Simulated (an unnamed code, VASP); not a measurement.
One calculation of Ti2C, two programs

```
CELL_PARAMETERS angstrom
1.53614 0.88689 4.80160
-1.53614 0.88689 4.80160
0.00000 -1.77378 4.80160
ATOMIC_POSITIONS crystal
Ti 0.24560 0.24560 0.24560
Ti 0.75440 0.75440 0.75440
C 0.50000 0.50000 0.50000
```

Alike in both runs: functional r2SCAN; dispersion rVV10; k mesh 18 × 18 × 18; occupations gaussian, width 0.1 eV; no spin polarisation.

The unnamed code relaxed the structure, and its values are those at the end. VASP's run is a single point on that final structure, the one shown.

|  | VASP | unnamed code |
| --- | --- | --- |
| version | VASP 6.6.1 | unnamed code |
| potentials or method | VASP PAW PBE potentials, release 64 (Ti_sv, C) | scalar-relativistic, plane waves, PAW |
| plane-wave cutoff (eV) | 520 | 500 |
| valence electrons in the cell | 28 | 28 |

VASP gave:

```
gap on the k mesh at the Fermi level (eV) : none
pressure (GPa)                            : 0.8
rms of the force components (eV/Å)        : 0.042
```

Problem. Estimate the unnamed code's values.

Solution. gap on the k mesh at the Fermi level (eV): none; pressure (GPa): 0.0; rms of the force components (eV/Å): 0.000.

VASP's potentials were made for PBE, not for r2SCAN. A gap of «none» marks a metal or a gap that the smearing closes.

How long it took:

- unnamed code: 9.7 min of wall time on 1 thread of an Intel Xeon at 2.5 GHz (Skylake/Cascade Lake), started by `dft run input.yaml --threads 1 --pin off --max-ram 2560MiB --backend cpu --events-out ev --progress --plain --runs-dir out`.

Each time is that of a single run on a host shared with other jobs, which can slow it. The unnamed code's time covers its whole relaxation, of 6 steps. The unnamed code was a development build.
